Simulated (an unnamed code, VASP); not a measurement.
**Two plane-wave programs on P**

Contents of INCAR:

```
SYSTEM = P
PREC     = Accurate       ! precision mode
ENCUT    = 500            ! plane-wave cutoff, eV
EDIFF    = 1E-6           ! SCF threshold, eV
ISMEAR   = 0              ! smearing method
SIGMA    = 0.1            ! smearing width, eV
LREAL    = .False.        ! projectors in reciprocal space
LASPH    = .True.         ! aspherical terms in the spheres
NELM     = 120            ! most SCF steps
ALGO     = Normal         ! electronic algorithm
ISIF     = 2              ! what is computed and relaxed
LWAVE    = .False.        ! write WAVECAR
LCHARG   = .False.        ! write CHGCAR
GGA      = PE             ! functional
IVDW     = 12             ! dispersion correction
NBANDS   = 18             ! bands
GGA_COMPAT= .False.
```

File KPOINTS:

```
Automatic mesh
0
Gamma
  6 6 4
  0 0 0
```

Contents of POSCAR:

```
P
1.0
    1.6550000000     -5.2500000000      0.0000000000
    1.6550000000      5.2500000000      0.0000000000
    0.0000000000      0.0000000000      4.3800000000
P
4
Direct
    0.0980000000      0.9020000000      0.9100000000
    0.5980000000      0.4020000000      0.5900000000
    0.9020000000      0.0980000000      0.0900000000
    0.4020000000      0.5980000000      0.4100000000
```

Input for the unnamed code:

```yaml
crystal:
  lattice:
    - [1.655, -5.25, 0.0]
    - [1.655, 5.25, 0.0]
    - [0.0, 0.0, 4.38]
  atoms:
    - { symbol: P, position: [0.098, 0.902, 0.91] }
    - { symbol: P, position: [0.598, 0.402, 0.59] }
    - { symbol: P, position: [0.902, 0.098, 0.09] }
    - { symbol: P, position: [0.402, 0.598, 0.41] }
basis:
  ecutwfc: 420
kpoints:
  mp_grid: { grid: [6, 6, 4] }
hamiltonian:
  xc: pbe
  dispersion: d3bj
scf:
  occupations: { method: gaussian, width: 0.1 }
output:
  forces: true
  stress: true
  eigenvalues: true
```

Alike in both runs: task single point; functional PBE; dispersion D3(BJ); k mesh 6 × 6 × 4; occupations gaussian, width 0.1 eV; no spin polarisation.

|  | VASP | unnamed code |
| --- | --- | --- |
| version | VASP 6.6.1 | unnamed code |
| potentials or method | VASP PAW PBE potentials, release 64 (P) | scalar-relativistic, plane waves, PAW |
| plane-wave cutoff (eV) | 500 | 420 |
| valence electrons in the cell | 20 | 20 |

The unnamed code gave:

```
gap on the k mesh at the Fermi level (eV)                     : 0.13
least direct gap on the mesh (eV)                             : 0.13
pressure (GPa)                                                : 3.1
traceless stress, the component that is largest in VASP (GPa) : 1.14
rms of the force components (eV/Å)                            : 0.577
```

Question: Estimate VASP's values.

Answer: gap on the k mesh at the Fermi level (eV): 0.12; least direct gap on the mesh (eV): 0.12; pressure (GPa): 2.7; traceless stress, the component that is largest in VASP (GPa): 1.18; rms of the force components (eV/Å): 0.549.

Atom by atom the forces differ by 0.030 eV/Å (rms over components).

Run times:

- unnamed code: 0.83 s of wall time on 2 threads of an Intel Xeon 6975P-C (Granite Rapids), started by `dft run input.yaml --threads 2 --pin off --max-ram 5120MiB --backend cpu --events-out ev --progress --plain --runs-dir out`.

Each time is that of a single run on a host shared with other jobs, which can slow it. A run may also have computed things that aren't shown. The unnamed code was a development build.
